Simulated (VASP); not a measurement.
# ZnSnO3 (P1) in VASP: further runs

The runs below take ZnSnO3 through single point, with PBE.

Program: VASP 6.6.1. These are calculated values, not measurements. Logs are shortened: lines on timing, memory, paths and dates and some standing lists are left out, and cuts for length are marked.

### Step 1. The cell of the first run

The typed cell holds 30 atoms: a = 5.659 Å, b = 5.659 Å, c = 16.977 Å, α = 56.43°, β = 56.43°, γ = 56.43°.

### Step 2. Single point, PBE (atoms moved at random)

Contents of INCAR:

```
SYSTEM = ZnSnO3
GGA = PE
ISMEAR = 0
SIGMA = 0.03
LWAVE = .FALSE.
LCHARG = .FALSE.
ISIF = 2
ISYM = 0
PREC = Accurate
LASPH = .TRUE.
LREAL = Auto
ALGO = Normal
EDIFF = 1E-5
NELM = 120
GGA_COMPAT = .FALSE.
ENCUT = 460
EFERMI = MIDGAP
ROPT = -0.00025 -0.00025 -0.00025
NSIM = 4
```

Contents of KPOINTS:

```
k-points
0
Gamma
  1 1 1
```

Contents of POSCAR:

```
ZnSnO3
1.0
    2.6754450381      1.5446689129      4.7414820938
   -2.6754450381      1.5446689129      4.7414820938
    0.0000000000     -9.2680134777     14.2244462814
Sn Zn O
6 6 18
Direct
    0.4960590000      0.5105370000      0.1659250000
    0.5035050000      0.4937650000      0.5000320000
    0.5004100000      0.4975730000      0.8357170000
    0.0119270000     -0.0060940000      0.0018080000
    0.0012980000      0.0014920000      0.3338430000
   -0.0005930000      0.0027220000      0.6642360000
    0.7792250000      0.7891460000      0.2600460000
    0.7835530000      0.7740230000      0.5967920000
    0.7770990000      0.7857870000      0.9278910000
    0.2808850000      0.2891760000      0.0945210000
    0.2827230000      0.2856890000      0.4289810000
    0.2762470000      0.2883610000      0.7627770000
    0.3952720000      0.1080410000      0.2397500000
    0.3968060000      0.1082080000      0.5702340000
    0.3924310000      0.1215410000      0.9040530000
    0.7076580000      0.4040030000      0.0336840000
    0.7072020000      0.3889880000      0.3711370000
    0.7209580000      0.3968370000      0.6999800000
    0.1116760000      0.7119100000      0.1313860000
    0.1136580000      0.7010150000      0.4632560000
    0.1127560000      0.7156080000      0.7961120000
    0.2120030000      0.6018210000      0.3009160000
    0.2141800000      0.6047120000      0.6321940000
    0.2200640000      0.6074260000      0.9672220000
    0.6094740000      0.8990660000      0.0706580000
    0.6005230000      0.8960530000      0.4040850000
    0.6071410000      0.8933620000      0.7378230000
    0.9009280000      0.2020610000      0.2031970000
    0.8826050000      0.2114930000      0.5350500000
    0.9022010000      0.2127120000      0.8691100000
```

Potentials or basis: VASP PAW PBE potentials, release 64 (Sn_d, Zn, O).

The run is started by

```
cat potpaw_PBE.64/Sn_d/POTCAR potpaw_PBE.64/Zn/POTCAR potpaw_PBE.64/O/POTCAR > POTCAR
mpirun -np 8 vasp_std > vasp.out
```

OUTCAR:

```text
SYSTEM = ZnSnO3
   GGA = PE
   ISMEAR = 0
   ISIF = 2
   ISYM = 0
   PREC = Accurate
   LASPH = .TRUE.
   LREAL = Auto
   EDIFF = 1E-5
   NELM = 120
   ENCUT = 460
   EFERMI = MIDGAP

 Found      1 irreducible k-points:

 Following reciprocal coordinates:
            Coordinates               Weight
  0.000000  0.000000  0.000000      1.000000
   k-points           NKPTS =      1   k-points in BZ     NKDIM =      1   number of bands    NBANDS=    160
   number of dos      NEDOS =    301   number of ions     NIONS =     30
   total plane-waves  NPLWV = 192000
   dimension x,y,z NGX =    40 NGY =   40 NGZ =  120
   dimension x,y,z NGXF=    80 NGYF=   80 NGZF=  240
   ions per type =               6   6  18
   NGX,Y,Z   is equivalent  to a cutoff of  11.75, 11.75, 11.75 a.u.
   NGXF,Y,Z  is equivalent  to a cutoff of  23.50, 23.50, 23.50 a.u.
 SYSTEM =  ZnSnO3
   PREC   = accura    normal or accurate (medium, high low for compatibility)
   ISTART =      0    job   : 0-new  1-cont  2-samecut
   ICHARG =      2    charge: 1-file 2-atom 10-const
   ISPIN  =      1    spin polarized calculation?
   LNONCOLLINEAR =      F non collinear calculations
   LSORBIT =      F    spin-orbit coupling
   LASPH  =      T    aspherical Exc in radial PAW
   ENCUT  =  460.0 eV  33.81 Ry    5.81 a.u.   9.90  9.90 29.69*2*pi/ulx,y,z
   NELM   =    120;   NELMIN=  2; NELMDL= -5     # of ELM steps
   EDIFF  = 0.1E-04   stopping-criterion for ELM
   LREAL  =      T    real-space projection
   EDIFFG = 0.1E-03   stopping-criterion for IOM
   NSW    =      0    number of steps for IOM
   IBRION =     -1    ionic relax: 0-MD 1-quasi-New 2-CG
   NFREE  =      0    steps in history (QN), initial steepest desc. (CG)
   ISIF   =      2    stress and relaxation
   ISYM   =      0    0-nonsym 1-usesym 2-fastsym
   POTIM  = 0.5000    time-step for ionic-motion
   TEBEG  =    0.0;   TEEND  =   0.0 temperature during run

   SCALEE = 1.0000    scale energy and forces
   PSTRESS=    0.0 pullay stress
   NELECT =     264.0000    total number of electrons
   NUPDOWN=      -1.0000    fix difference up-down
   EMIN   =  10.00;   EMAX   =-10.00  energy-range for DOS
   EFERMI =   0.00;   METHOD = MIDGAP
   ISMEAR =     0;   SIGMA  =   0.03  broadening in eV -4-tet -1-fermi 0-gaus
   EFERMI_NEDOS =   21; number of points for ismear=-14 and -15
   IALGO  =     38    algorithm
   IMIX   =      4    mixing-type and parameters
     AMIX     =   0.40;   BMIX     =  1.00
     AMIX_MAG =   1.60;   BMIX_MAG =  1.00
  volume/ion in A,a.u.               =      11.76        79.34
  Fermi-wavevector in a.u.,A,eV,Ry     =   1.486404  2.808896 30.060658  2.209396
  Thomas-Fermi vector in A             =   2.599694
   LORBIT       =      0    0 simple, 1 ext, 2 COOP (PROOUT), +10 PAW based schemes
   GGA     = PE    functional components
   LHFCALC =     F    Hartree Fock is set to
   AEXX    =    0.0000 exact exchange contribution
   IVDW    =     0    specifies the selected vdW correction
   LEPSILON=     F    determine dielectric tensor
   LRPA    =     F    only Hartree local field effects (RPA)

   CSHIFT  =0.1000    complex shift for real part using Kramers Kronig

   OMEGAMAX=  -1.0    maximum frequency
 non-spin polarized calculation
 Gauss-broadening in eV      SIGMA  =   0.03
  energy-cutoff  :      460.00
  volume of cell :      352.71
 maximum number of plane-waves:      7901
 NGX is ok and might be reduce to    40
   NGX = 19   NGY = 19   NGZ = 59

 number of electron     264.0000020 magnetization

 Free energy of the ion-electron system (eV)
  ---------------------------------------------------
  ext. energy  EPLUGINS =         0.00000000
  ---------------------------------------------------
  free energy    TOTEN  =      -160.29257555 eV

  energy without entropy =     -160.29257555  energy(sigma->0) =     -160.29257555

 E-fermi :   4.6491     XC(G=0): -11.2947

 val. band max:        4.1860460558   @ k =   0.0000   0.0000   0.0000
 cond. band min:       5.1121605562   @ k =   0.0000   0.0000   0.0000
 fundamental gap:      0.9261145003
 Fermi energy:         4.6491033060

 k-point     1 :       0.0000    0.0000    0.0000
  band No.  band energies     occupation
      1     -16.6678      2.00000
      2     -16.6283      2.00000
      3     -16.4456      2.00000
      4     -16.4266      2.00000
      5     -16.4080      2.00000
      6     -16.3723      2.00000
[... 136 lines left out ...]
    143      10.9680      0.00000
    144      11.4647      0.00000
 [bands above 144 left out]

------------------------ aborting loop because EDIFF is reached ----------------------------------------

  FORCE on cell =-STRESS in cart. coord.  units (eV):
  Direction    XX          YY          ZZ          XY          YZ          ZX
  --------------------------------------------------------------------------------------
  -------------------------------------------------------------------------------------
  Total       -9.2229957      5.6851401     -1.7625999     -1.4163048      1.1656162      1.4857268
  in kB      -41.8952251     25.8246055     -8.0065656     -6.4335288      5.2947822      6.7488765
  external PRESSURE =      -8.0257284 kB  Pullay stress =       0.0000000 kB

 VOLUME and BASIS-vectors are now :
 -----------------------------------------------------------------------------
  energy-cutoff  :      460.00
  volume of cell :      352.71
      direct lattice vectors                 reciprocal lattice vectors
     2.675445038  1.544668913  4.741482094     0.186884796  0.107897987  0.070301506
    -2.675445038  1.544668913  4.741482094    -0.186884796  0.107897987  0.070301506
     0.000000000 -9.268013478 14.224446281     0.000000000 -0.071931991  0.023433835

 POSITION                                       TOTAL-FORCE (eV/Angst)
 -----------------------------------------------------------------------------------
     -0.03874      0.01706      7.13295         0.951621     -0.450921      0.918989
      0.02606     -3.09385     11.84122        -0.818861      0.168048      0.715307
      0.00759     -6.20388     16.61953        -0.157544      0.925868      0.833004
     -2.62723      1.53692      4.79486        -1.289842      0.365580     -0.013510
     -0.00052     -3.08975      4.76196        -0.093800     -0.321441      0.195000
      2.66658     -4.60819     14.19997         0.038963     -0.129249      0.743103
[... 22 lines left out ...]
      1.79552     -3.26883     12.79844         0.327476      0.590231      0.430452
      1.84469     -6.33275     17.64895        -0.751348     -0.028549     -0.457168
 -----------------------------------------------------------------------------------
    total drift:                               -0.013245     -0.000627      0.009155

  FREE ENERGIE OF THE ION-ELECTRON SYSTEM (eV)
  ---------------------------------------------------
  free  energy   TOTEN  =      -160.2925755475 eV

  energy  without entropy=     -160.2925755475  energy(sigma->0) =     -160.29257555
```

It took 41 s on 8 MPI ranks of Intel Xeon Platinum 8488C (Sapphire Rapids), shared host; peak memory 0.21 GiB.

Results:

- Free energy: -160.2926 eV
- Pressure: -0.8 GPa
- Largest force: 1.452 eV/Å

Forces in eV/Å, atoms in the order of the input:
```
Sn   0.952 -0.451  0.919
Sn  -0.819  0.168  0.715
Sn  -0.158  0.926  0.833
Sn  -1.290  0.366 -0.014
Sn  -0.094 -0.321  0.195
Sn   0.039 -0.129  0.743
Zn   0.190 -0.395 -0.015
Zn  -0.198  0.591 -0.222
Zn   0.225  0.483 -0.159
Zn   0.340 -0.260 -0.216
Zn   0.128 -0.061 -0.346
Zn   0.228  0.393 -0.283
O    0.197  0.014 -0.123
O    0.498 -0.690 -0.466
O    0.908 -0.735 -0.282
O    1.022  0.244 -0.123
O    0.718  1.243 -0.216
O    0.849 -0.160 -0.357
O    0.212 -0.545 -0.023
O    0.166 -0.678  0.111
O    0.320 -0.593  0.086
O   -0.600  0.257 -0.230
O   -0.554 -0.036 -0.027
O   -0.471  0.101 -0.298
O   -0.392 -0.353  0.026
O   -0.296 -0.297  0.074
O   -0.675 -0.441  0.163
O   -1.021  0.799 -0.438
O    0.327  0.590  0.430
O   -0.751 -0.029 -0.457
```

Stress tensor (GPa, compression positive):
```
-4.19 -0.64  0.67
-0.64  2.58  0.53
 0.67  0.53 -0.80
```

Caveat: the k points lie up to 1.33 Å⁻¹ apart; the cell differs from its parent crystal (atoms moved at random); the cutoff is under 1.25 times the usual one of these potentials, so pressure, stress and relaxed cells hold a basis-set (Pulay) error; spin-orbit coupling is left out, which moves the levels of the heavy elements; forces of over 1 eV/Å act on the atoms, so gaps and moduli don't describe the material at rest.

### Step 3. Single point, PBE (atoms moved at random)

Contents of INCAR:

```
SYSTEM = ZnSnO3
GGA = PE
ISMEAR = 0
SIGMA = 0.03
LWAVE = .FALSE.
LCHARG = .FALSE.
ISIF = 2
ISYM = 0
PREC = Accurate
LASPH = .TRUE.
LREAL = .FALSE.
ALGO = Normal
EDIFF = 1E-7
NELM = 120
GGA_COMPAT = .FALSE.
ENCUT = 640
EFERMI = MIDGAP
NSIM = 4
```

KPOINTS is that of step 2.

POSCAR is that of step 2.

Potentials or basis: VASP PAW PBE potentials, release 64 (Sn_d, Zn, O).

The run is started by

```
cat potpaw_PBE.64/Sn_d/POTCAR potpaw_PBE.64/Zn/POTCAR potpaw_PBE.64/O/POTCAR > POTCAR
mpirun -np 8 vasp_std > vasp.out
```

OUTCAR:

```text
SYSTEM = ZnSnO3
   GGA = PE
   ISMEAR = 0
   ISIF = 2
   ISYM = 0
   PREC = Accurate
   LASPH = .TRUE.
   LREAL = .FALSE.
   EDIFF = 1E-7
   NELM = 120
   ENCUT = 640
   EFERMI = MIDGAP

 ion  position               nearest neighbor table
[... 387 lines left out ...]
  -------------------------------------------------------------------------------------
  Total       -7.5645345      7.3465412      0.1271972     -1.4129003      1.1769279      1.4860987
  in kB      -34.3617068     33.3714779      0.5777901     -6.4180639      5.3461651      6.7505658
  external PRESSURE =      -0.1374796 kB  Pullay stress =       0.0000000 kB

 VOLUME and BASIS-vectors are now :
 -----------------------------------------------------------------------------
  energy-cutoff  :      640.00
  volume of cell :      352.71
      direct lattice vectors                 reciprocal lattice vectors
     2.675445038  1.544668913  4.741482094     0.186884796  0.107897987  0.070301506
    -2.675445038  1.544668913  4.741482094    -0.186884796  0.107897987  0.070301506
     0.000000000 -9.268013478 14.224446281     0.000000000 -0.071931991  0.023433835

 POSITION                                       TOTAL-FORCE (eV/Angst)
 -----------------------------------------------------------------------------------
     -0.03874      0.01706      7.13295         0.951779     -0.452422      0.919058
      0.02606     -3.09385     11.84122        -0.818281      0.173202      0.715426
      0.00759     -6.20388     16.61953        -0.156552      0.923832      0.829670
     -2.62723      1.53692      4.79486        -1.290253      0.368667     -0.018870
     -0.00052     -3.08975      4.76196        -0.094300     -0.321832      0.190755
      2.66658     -4.60819     14.19997         0.047532     -0.131861      0.748096
[... 22 lines left out ...]
      1.79552     -3.26883     12.79844         0.324467      0.589177      0.430669
      1.84469     -6.33275     17.64895        -0.753365     -0.027198     -0.458616
 -----------------------------------------------------------------------------------
    total drift:                               -0.000603      0.000135     -0.000149

  FREE ENERGIE OF THE ION-ELECTRON SYSTEM (eV)
  ---------------------------------------------------
  free  energy   TOTEN  =      -160.2759717176 eV

  energy  without entropy=     -160.2759717176  energy(sigma->0) =     -160.27597172
```

It took 34 s on 8 MPI ranks of Intel Xeon Platinum 8488C (Sapphire Rapids), shared host; peak memory 0.23 GiB.

What came out:

| Item | Value |
| --- | --- |
| Free energy | -160.2760 eV |
| Pressure | 0.0 GPa |
| Largest force | 1.454 eV/Å |

Forces in eV/Å, atoms in the order of the input:
```
Sn   0.952 -0.452  0.919
Sn  -0.818  0.173  0.715
Sn  -0.157  0.924  0.830
Sn  -1.290  0.369 -0.019
Sn  -0.094 -0.322  0.191
Sn   0.048 -0.132  0.748
Zn   0.188 -0.395 -0.012
Zn  -0.199  0.588 -0.220
Zn   0.225  0.482 -0.158
Zn   0.340 -0.259 -0.215
Zn   0.127 -0.060 -0.343
Zn   0.227  0.393 -0.281
O    0.199  0.012 -0.124
O    0.497 -0.692 -0.467
O    0.908 -0.736 -0.281
O    1.023  0.246 -0.122
O    0.719  1.245 -0.216
O    0.851 -0.159 -0.356
O    0.209 -0.545 -0.023
O    0.162 -0.677  0.112
O    0.317 -0.592  0.085
O   -0.600  0.259 -0.231
O   -0.552 -0.035 -0.028
O   -0.470  0.102 -0.298
O   -0.392 -0.355  0.025
O   -0.295 -0.300  0.073
O   -0.674 -0.443  0.163
O   -1.022  0.799 -0.438
O    0.324  0.589  0.431
O   -0.753 -0.027 -0.459
```

Stress tensor (GPa, compression positive):
```
-3.44 -0.64  0.68
-0.64  3.34  0.53
 0.68  0.53  0.06
```

Caveat: the k points lie up to 1.33 Å⁻¹ apart; the cell differs from its parent crystal (atoms moved at random); spin-orbit coupling is left out, which moves the levels of the heavy elements; forces of over 1 eV/Å act on the atoms, so gaps and moduli don't describe the material at rest.
